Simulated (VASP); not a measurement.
# ZrC (Fm-3m) in VASP: elastic constants with BLYP+D4

Aim: the elastic constants of ZrC with BLYP+D4.

All numbers are computed with VASP 6.6.1; they aren't measurements. Logs are shortened: lines on timing, memory, paths and dates and some standing lists are left out, and cuts for length are marked.

## (1) The cell of the first run

The structure is cubic, space group Fm-3m (No. 225). Conventional cell: a = 4.391 Å, b = 4.391 Å, c = 4.391 Å, α = 90.00°, β = 90.00°, γ = 90.00°. Within 2.9 Å of Zr (site symmetry m-3m) lie 6 C at 2.20 Å. C (site symmetry m-3m) has 6 Zr at 2.20 Å within 2.9 Å.

## (2) Elastic constants, BLYP+D4 (volume scaled by 0.8)

INCAR reads:

```
SYSTEM = ZrC
PREC     = Accurate       ! precision mode
ENCUT    = 600            ! plane-wave cutoff, eV
EDIFF    = 1E-8           ! SCF threshold, eV
ISMEAR   = -1             ! smearing method
SIGMA    = 0.15           ! smearing width, eV
LREAL    = .False.        ! projectors in reciprocal space
LASPH    = .True.         ! aspherical terms in the spheres
NELM     = 60             ! most SCF steps
ALGO     = Normal         ! electronic algorithm
ISIF     = 3              ! what is computed and relaxed
LWAVE    = .False.        ! write WAVECAR
LCHARG   = .False.        ! write CHGCAR
GGA      = B5             ! functional
ALDAX    = 1.0          
AGGAX    = 1.0          
AGGAC    = 1.0          
ALDAC    = 0.0          
IVDW     = 13             ! dispersion correction
VDW_S6   = 1.0          
VDW_S8   = 2.34076671   
VDW_A1   = 0.44488865   
VDW_A2   = 4.0933009    
IBRION   = 6              ! ionic algorithm
NFREE    = 2            
POTIM    = 0.015          ! step
NSW      = 1              ! ionic steps
```

KPOINTS reads:

```
regular mesh
0
Gamma
  7 7 7
  0 0 0
```

POSCAR reads:

```
ZrC
1.0
    0.0000000000      2.1954715183      2.1954715183
    2.1954715183      0.0000000000      2.1954715183
    2.1954715183      2.1954715183      0.0000000000
Zr C
1 1
Direct
    0.5000000000      0.5000000000      0.5000000000
    0.0000000000      0.0000000000      0.0000000000
```

Potentials or basis: VASP PAW PBE potentials, release 64 (Zr_sv, C).

Command:

```sh
$ cat potpaw_PBE.64/Zr_sv/POTCAR potpaw_PBE.64/C/POTCAR > POTCAR
$ mpirun -np 1 vasp_std > vasp.out
```

OUTCAR:

```text
SYSTEM = ZrC
   PREC = Accurate
   ENCUT = 600
   EDIFF = 1E-8
   ISMEAR = -1
   LREAL = .False.
   LASPH = .True.
   NELM = 60
   ISIF = 3
   GGA = B5
   IVDW = 13
   IBRION = 6
   NFREE = 2
   POTIM = 0.015
   NSW = 1

 ion  position               nearest neighbor table
   1  0.500  0.500  0.500-   2 2.20   2 2.20   2 2.20   2 2.20   2 2.20   2 2.20
   2  0.000  0.000  0.000-   1 2.20   1 2.20   1 2.20   1 2.20   1 2.20   1 2.20

  LATTYP: Found a face centered cubic cell.
 ALAT       =     4.3909430366

  Lattice vectors:

 A1 = (   0.0000000000,   2.1954715183,   2.1954715183)
 A2 = (   2.1954715183,   0.0000000000,   2.1954715183)
 A3 = (   2.1954715183,   2.1954715183,   0.0000000000)

Analysis of symmetry for initial positions (statically):
=====================================================================
 Subroutine PRICEL returns:
 Original cell was already a primitive cell.

 Routine SETGRP: Setting up the symmetry group for a
 face centered cubic supercell.

 Subroutine GETGRP returns: Found 48 space group operations
 (whereof 48 operations were pure point group operations)
 out of a pool of 48 trial point group operations.

The static configuration has the point symmetry O_h .

Analysis of symmetry for dynamics (positions and initial velocities):
=====================================================================
 Subroutine PRICEL returns:
 Original cell was already a primitive cell.

 Routine SETGRP: Setting up the symmetry group for a
 face centered cubic supercell.

 Subroutine GETGRP returns: Found 48 space group operations
 (whereof 48 operations were pure point group operations)
 out of a pool of 48 trial point group operations.

The dynamic configuration has the point symmetry O_h .

 Subroutine INISYM returns: Found 48 space group operations
 (whereof 48 operations are pure point group operations),
 and found     1 'primitive' translations

----------------------------------------------------------------------------------------

                                     Primitive cell

  volume of cell :      21.1648

  direct lattice vectors                    reciprocal lattice vectors
     0.000000000  2.195471518  2.195471518    -0.227741511  0.227741511  0.227741511
     2.195471518  0.000000000  2.195471518     0.227741511 -0.227741511  0.227741511
     2.195471518  2.195471518  0.000000000     0.227741511  0.227741511 -0.227741511

  length of vectors
     3.104865597  3.104865597  3.104865597     0.394459867  0.394459867  0.394459867

  position of ions in fractional coordinates (direct lattice)
     0.500000000  0.500000000  0.500000000
     0.000000000  0.000000000  0.000000000

  ion indices of the primitive-cell ions
   primitive index   ion index
                 1           1
                 2           2

----------------------------------------------------------------------------------------

 KPOINTS: regular mesh

Automatic generation of k-mesh.
 Grid dimensions read from file:
 generate k-points for:    7    7    7

 Generating k-lattice:

  Cartesian coordinates                     Fractional coordinates (reciprocal lattice)
    -0.032534502  0.032534502  0.032534502     0.142857143  0.000000000  0.000000000
     0.032534502 -0.032534502  0.032534502     0.000000000  0.142857143  0.000000000
     0.032534502  0.032534502 -0.032534502     0.000000000  0.000000000  0.142857143

  Length of vectors
     0.056351410  0.056351410  0.056351410

[... 76 lines left out ...]
   IVDW    =    13    specifies the selected vdW correction
   LEPSILON=     F    determine dielectric tensor
   LRPA    =     F    only Hartree local field effects (RPA)
 finite differences with symmetry
 non-spin polarized calculation
  energy-cutoff  :      600.00
  volume of cell :       21.16
 maximum number of plane-waves:       725
 NGX is ok and might be reduce to    28
   NGX = 13   NGY = 13   NGZ = 13

--------------------------------------- Ionic step        1  -------------------------------------------

 number of electron      16.0000000 magnetization

 Free energy of the ion-electron system (eV)
  ---------------------------------------------------
  ext. energy  EPLUGINS =         0.00000000
  ---------------------------------------------------
  free energy    TOTEN  =       -16.46672909 eV

  energy without entropy =      -16.44617602  energy(sigma->0) =      -16.45645256

------------------------ aborting loop because EDIFF is reached ----------------------------------------

  DFT-D4 for vdW energy calculation

  Edisp (eV):   -1.17840
[... 105 lines left out ...]
  FREE ENERGIE OF THE ION-ELECTRON SYSTEM (eV)
  ---------------------------------------------------
  free  energy   TOTEN  =       -17.4863575368 eV

  energy  without entropy=      -17.4659153415  energy(sigma->0) =      -17.47613644

[... ionic steps 4 to 14 ...]

--------------------------------------- Ionic step       15  -------------------------------------------

 number of electron      16.0000000 magnetization

------------------------ aborting loop because EDIFF is reached ----------------------------------------
[... 75 lines left out ...]
--------------------------------------- Ionic step       17  -------------------------------------------

 number of electron      16.0000000 magnetization

 Free energy of the ion-electron system (eV)
  ---------------------------------------------------
  ext. energy  EPLUGINS =         0.00000000
  ---------------------------------------------------
  free energy    TOTEN  =       -16.46524025 eV

  energy without entropy =      -16.44482436  energy(sigma->0) =      -16.45503230

 E-fermi :  12.7402     XC(G=0): -12.4812

 val. band max:       12.4410476834   @ k =   0.1429   0.1429   0.0000
 cond. band min:      12.8727070561   @ k =   0.0000   0.1429   0.1429
 fundamental gap:      0.4316593728
 Fermi energy:        12.7401855770

 k-point     1 :       0.0000    0.0000    0.0000
  band No.  band energies     occupation
      1     -34.7777      2.00000
      2     -12.3364      2.00000
      3     -12.3362      2.00000
      4     -12.3362      2.00000
      5       0.8717      2.00000
      6      13.5640      0.00821
      7      13.5640      0.00821
      8      13.6061      0.00620
      9      13.8200      0.00149
     10      13.8707      0.00107
     11      13.8707      0.00107
     12      16.0652      0.00000
[... 331 lines left out ...]
 k-point    24 :       0.0000   -0.4286    0.1429
  band No.  band energies     occupation
      1     -34.5108      2.00000
      2     -13.8988      2.00000
      3     -12.7159      2.00000
      4     -12.5222      2.00000
      5       4.2426      2.00000
      6       7.3252      2.00000
      7       9.2878      2.00000
      8       9.6797      2.00000
      9      17.2777      0.00000
     10      17.9392      0.00000
     11      18.7007      0.00000
     12      22.4409      0.00000

 [... further k-points ...]

------------------------ aborting loop because EDIFF is reached ----------------------------------------

  DFT-D4 for vdW energy calculation

  Edisp (eV):   -1.17841
[... 25 lines left out ...]
  FREE ENERGIE OF THE ION-ELECTRON SYSTEM (eV)
  ---------------------------------------------------
  free  energy   TOTEN  =       -17.6436515084 eV

  energy  without entropy=      -17.6232356251  energy(sigma->0) =      -17.63344357

 INTERNAL STRAIN TENSORS FROM STRAINED CELLS
 ============================================

 INTERNAL STRAIN TENSOR FOR ION    1 for displacements in x,y,z  (eV/Angst):
          X           Y           Z          XY          YZ          ZX
  --------------------------------------------------------------------------------
  x    -0.00000    -0.00000    -0.00000    -0.00000     0.00000    -0.00000
  y     0.00000    -0.00000    -0.00000    -0.00000    -0.00000    -0.00000
  z    -0.00000     0.00000    -0.00000     0.00000     0.00000     0.00000

 INTERNAL STRAIN TENSORS FROM DISPLACED ATOMS
 ============================================

 INTERNAL STRAIN TENSOR FOR ION    1 for displacements in x,y,z  (eV/Angst):
          X           Y           Z          XY          YZ          ZX
  --------------------------------------------------------------------------------
  x     0.00000     0.00000     0.00000     0.00000     0.00000     0.00000
  y     0.00000     0.00000     0.00000     0.00000     0.00000     0.00000
  z     0.00000     0.00000     0.00000     0.00000     0.00000     0.00000

 INTERNAL STRAIN TENSOR FOR ION    2 for displacements in x,y,z  (eV/Angst):
          X           Y           Z          XY          YZ          ZX
  --------------------------------------------------------------------------------
  x     0.00000     0.00000     0.00000     0.00000     0.00000     0.00000
  y     0.00000     0.00000     0.00000     0.00000     0.00000     0.00000
  z     0.00000     0.00000     0.00000     0.00000     0.00000     0.00000

 Eigenvectors and eigenvalues of the dynamical matrix
 ----------------------------------------------------

   1 f  =   17.393817 THz   109.288578 2PiTHz  580.195297 cm-1    71.935016 meV
             X         Y         Z           dx          dy          dz
      2.195472  2.195472  2.195472    -0.341072    0.000000    0.000000
      0.000000  0.000000  0.000000     0.940037    0.000000    0.000000
[... 21 lines left out ...]
   6 f/i=    0.000442 THz     0.002774 2PiTHz    0.014728 cm-1     0.001826 meV
             X         Y         Z           dx          dy          dz
      2.195472  2.195472  2.195472     0.000000   -0.108622    0.933741
      0.000000  0.000000  0.000000     0.000000   -0.039411    0.338787

--------------------------------------------------------------------------------------------------------

 ELASTIC MODULI CONTR FROM IONIC RELAXATION (kBar)
 Direction    XX          YY          ZZ          XY          YZ          ZX
 --------------------------------------------------------------------------------
 XX           0.0000      0.0000      0.0000      0.0000      0.0000      0.0000
 YY           0.0000      0.0000      0.0000      0.0000      0.0000      0.0000
 ZZ           0.0000      0.0000      0.0000      0.0000      0.0000      0.0000
 XY           0.0000      0.0000      0.0000      0.0000      0.0000      0.0000
 YZ           0.0000      0.0000      0.0000      0.0000      0.0000      0.0000
 ZX           0.0000      0.0000      0.0000      0.0000      0.0000      0.0000
 --------------------------------------------------------------------------------

 TOTAL ELASTIC MODULI (kBar)
 Direction    XX          YY          ZZ          XY          YZ          ZX
 --------------------------------------------------------------------------------
 XX        9327.8547   1409.6531   1409.6531     -0.0000      0.0000     -0.0000
 YY        1409.6531   9327.8547   1409.6531      0.0000     -0.0000     -0.0000
 ZZ        1409.6531   1409.6531   9327.8547      0.0000      0.0000     -0.0000
 XY          -0.0000      0.0000      0.0000   1901.5526     -0.0000      0.0000
 YZ           0.0000     -0.0000      0.0000     -0.0000   1901.5526      0.0000
 ZX          -0.0000     -0.0000     -0.0000      0.0000      0.0000   1901.5526
 --------------------------------------------------------------------------------
```

It took 4.8 min on 1 thread of Intel Xeon Platinum 8488C (Sapphire Rapids), shared host; peak memory 0.2 GiB.

Results:

```yaml
Elastic_constants_C11_C12_C44: 1005, 213, 190 GPa
Voigt_bulk_modulus: 477 GPa
Highest_phonon_frequency_at_Γ_LO-TO_splitting_left_out: 580 cm⁻¹
Dispersion_energy_per_atom: -0.589 eV
```

Phonon frequencies in cm⁻¹ (negative: imaginary):
| q point | frequencies |
| --- | --- |
| (0.000, 0.000, 0.000) | 0 0 0 580 580 580 |

Elastic tensor in Voigt notation (GPa, in the Cartesian axes of the cell as first typed):
```
1005  213  213    0    0    0
 213 1005  213    0    0    0
 213  213 1005    0    0    0
   0    0    0  190    0    0
   0    0    0    0  190    0
   0    0    0    0    0  190
```

Clamped-ion elastic tensor (GPa):
```
1005  213  213    0    0    0
 213 1005  213    0    0    0
 213  213 1005    0    0    0
   0    0    0  190    0    0
   0    0    0    0  190    0
   0    0    0    0    0  190
```

On the elastic constants: the cell is under a pressure of 72.3 GPa, the mean of the first three numbers on the first "in kB" line of OUTCAR. By convention, VASP's IBRION = 6 tables give the curvature of the energy in logarithmic strain, while the moduli and stability follow from the slopes of stress against strain. In a stressed cell the two differ by the pressure in the nine constants of the upper-left block (C11, C12, …, C33). So 72.3 GPa was added to those nine, and the others, such as C44, are unchanged. That makes C11 1005 GPa in place of 933, and the Voigt bulk modulus 477 GPa in place of 405. The table in the OUTCAR excerpt is as VASP printed it.

Caveat: the cell is under stress, which shifts elastic constants; the PAW data sets were made with another functional, which shifts forces and pressure a little.
